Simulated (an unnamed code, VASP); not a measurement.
## GaN in VASP and in the unnamed code

```
CELL_PARAMETERS angstrom
3.21843 0.10058 0.00000
-1.52211 2.73695 0.00000
0.00000 0.00000 5.24303
ATOMIC_POSITIONS crystal
Ga 0.33333 0.66667 0.99913
Ga 0.66667 0.33333 0.49913
N 0.33333 0.66667 0.37587
N 0.66667 0.33333 0.87587
```

Change from the starting cell: strain +0.0625 x Voigt [0, 0, 0, 0, 0, 1], atoms carried along.

Alike in both runs: task single point; functional PBE; k mesh 12 × 12 × 6; occupations gaussian, width 0.05 eV; no spin polarisation.

```csv
,VASP,unnamed code
version,VASP 6.6.1,unnamed code
potentials or method,"VASP PAW PBE potentials, release 64 (Ga_d, N), cutoff 520 eV","scalar-relativistic, plane waves, PAW"
valence electrons in the cell,36,36
```

```csv
,VASP,unnamed code,unnamed code less VASP
gap on the k mesh at the Fermi level (eV),1.56,1.55,-0.005
least direct gap on the mesh (eV),1.56,1.55,-0.005
pressure (GPa),0.7,0.6,-0.10
"traceless stress, the component that is largest in VASP (GPa)",-8.89,-8.92,-0.025
rms of the force components (eV/Å),0.280,0.284,+0.0046
```

Atom by atom the forces differ by 0.005 eV/Å (rms over components).

How long it took:

|  | VASP | unnamed code |
| --- | --- | --- |
| wall time | not given | 12 s |
| run on | 1 core | 1 thread |
| processor | AMD EPYC 7R43 (Zen 3) | Intel Xeon 6975P-C (Granite Rapids) |
| launch command | `mpirun -np 1 vasp_std > vasp.out` | `dft run input.yaml --threads 1 --pin off --max-ram 2560MiB --backend cpu --events-out ev --progress --plain --runs-dir out` |

Each run was timed once on a shared host, so it is rough. A run may also have computed things that aren't shown. The unnamed code was a development build. These times show the scale of the cost.
